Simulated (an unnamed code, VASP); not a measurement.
One calculation of BN, two programs

The input POSCAR:

```
BN
1.0
    2.5539396017      0.0000000000      0.0000000000
   -1.2769698009      2.2117765748      0.0000000000
    0.0000000000      0.0000000000      4.2268550000
B N
2 2
Direct
    0.6666666667      0.3333333333      0.9997240000
    0.3333333333      0.6666666667      0.4997240000
    0.6666666667      0.3333333333      0.6785070666
    0.3333333333      0.6666666667      0.1252760000
```

Contents of INCAR.step1:

```
PREC = Accurate
ENCUT = 1460
ISMEAR = 0
SIGMA = 0.05
LREAL = False
LASPH = True
NELM = 120
NBANDS = 16
GGA = PE
ALGO = Normal
EDIFF = 1E-5
LWAVE = True
LCHARG = False
GGA_COMPAT = False
```

Contents of INCAR.step2:

```
PREC = Accurate
ENCUT = 1460
EDIFF = 1E-6
ISMEAR = 0
SIGMA = 0.05
LREAL = False
LASPH = True
NELM = 120
ALGO = Normal
ISIF = 2
LWAVE = False
LCHARG = False
METAGGA = R2SCAN
LMIXTAU = True
NBANDS = 16
ISTART = 1
GGA_COMPAT = False
```

Contents of KPOINTS:

```
Automatic mesh
0
Gamma
  12 12 6
```

Input for the unnamed code:

```yaml
crystal:
  lattice:
    - [2.5539396017, 0.0, 0.0]
    - [-1.2769698009, 2.2117765748, 0.0]
    - [0.0, 0.0, 4.226855]
  atoms:
    - { symbol: B, position: [0.6666666667, 0.3333333333, 0.999724] }
    - { symbol: B, position: [0.3333333333, 0.6666666667, 0.499724] }
    - { symbol: "N", position: [0.6666666667, 0.3333333333, 0.6785070666] }
    - { symbol: "N", position: [0.3333333333, 0.6666666667, 0.125276] }
basis:
  ecutwfc: 500
kpoints:
  mp_grid: { grid: [12, 12, 6] }
hamiltonian:
  xc: r2scan
scf:
  occupations: { method: gaussian, width: 0.05 }
output:
  forces: true
  stress: true
  eigenvalues: true
  write_density: true
  write_potential: true
  elf: true
  volumetric_format: npy
```

Alike in both runs: task single point; functional r2SCAN; k mesh 12 × 12 × 6; occupations gaussian, width 0.05 eV; no spin polarisation.

|  | VASP | unnamed code |
| --- | --- | --- |
| version | VASP 6.6.1 | unnamed code |
| potentials or method | VASP PAW PBE potentials, release 64 (B_h, N_h) | scalar-relativistic, plane waves, PAW |
| plane-wave cutoff (eV) | 1460 | 500 |
| valence electrons in the cell | 16 | 16 |

|  | VASP | unnamed code | unnamed code less VASP |
| --- | --- | --- | --- |
| gap on the k mesh at the Fermi level (eV) | 3.62 | 3.63 | +0.015 |
| least direct gap on the mesh (eV) | 7.63 | 7.64 | +0.007 |
| pressure (GPa) | 5.9 | 6.3 | +0.36 |
| traceless stress, the component that is largest in VASP (GPa) | 12.76 | 12.57 | -0.189 |
| rms of the force components (eV/Å) | 3.851 | 3.843 | -0.0076 |

VASP's potentials were made for PBE, not for r2SCAN. Atom by atom the forces differ by 0.009 eV/Å (rms over components). With one functional, cell and mesh, what is left measures potentials, basis and numerics.

Cost of the runs:

|  | unnamed code | VASP |
| --- | --- | --- |
| wall time | 3.3 s | not given |
| run on | 1 thread | 1 core |
| processor | AMD EPYC 9R45 (Zen 5) | Intel Xeon Platinum 8259CL (Skylake/Cascade Lake) |
| launch command | `dft run input.yaml --threads 1 --pin off --max-ram 2560MiB --backend cpu --events-out ev --progress --plain --runs-dir out` | `mpirun -np 1 vasp_std > vasp.out` |

Each run was timed once on a shared host, so it is rough. A run may also have computed things that aren't shown. The unnamed code was a development build. These times show the scale of the cost.
